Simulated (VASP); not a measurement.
A run of VASP 6.6.1 is set up as follows.

Contents of INCAR:

```
SYSTEM = Bi2Te3
ALGO     = Normal         ! electronic algorithm
EDIFF    = 1E-6           ! SCF threshold, eV
ENCUT    = 520            ! plane-wave cutoff, eV
ISIF     = 2              ! what is computed and relaxed
ISMEAR   = -1             ! smearing method
LASPH    = .True.         ! aspherical terms in the spheres
LCHARG   = .True.         ! write CHGCAR
LELF     = .True.         ! ELF
LREAL    = .False.        ! projectors in reciprocal space
LVHAR    = .True.       
LWAVE    = .False.        ! write WAVECAR
NBANDS   = 32             ! bands
NELM     = 100            ! most SCF steps
PREC     = Accurate       ! precision mode
SIGMA    = 0.1            ! smearing width, eV
```

File KPOINTS:

```
k-points
0
Gamma
  5 5 5
  0 0 0
```

The input POSCAR:

```
Bi2Te3
1.0
    2.1886917581      1.2636417068      9.8574544185
   -2.1886917581      1.2636417068      9.8574544185
    0.0000000000     -2.5272834136      9.8574544185
Bi Te
2 3
Direct
    0.1880000000      0.1880000000      0.1880000000
    0.5980000000      0.5980000000      0.5980000000
    0.3890000000      0.3890000000      0.3890000000
    0.8000000000      0.8000000000      0.8000000000
    0.0000000000      0.0000000000      0.0000000000
```

Potentials or basis: VASP PAW LDA potentials, release 64 (Bi_d, Te).

The run is started by

```console
$ cat potpaw_LDA.64/Bi_d/POTCAR potpaw_LDA.64/Te/POTCAR > POTCAR
$ mpirun -np 1 vasp_std > vasp.out
```

**Question.** Estimate the band gap on the k mesh.

**Answer.** Zero (bands 24 and 25 overlap by 0.01 eV).

**Question.** Estimate the largest force.

**Answer.** 1.389 eV/Å.

**Question.** Estimate the pressure.

**Answer.** -0.5 GPa.

Stress tensor (GPa, compression positive):
```
-0.18  0.00  0.00
 0.00 -0.18  0.00
 0.00  0.00 -1.07
```

Caveat: spin-orbit coupling is left out, which moves the levels of the heavy elements; forces of over 1 eV/Å act on the atoms, so gaps and moduli don't describe the material at rest.

Time and hardware: the LDA single point behind this (5 atoms in its input) needed 4 min of wall time on one MPI rank of Intel Xeon 6975P-C (Granite Rapids). The host was shared, so the time is rough.
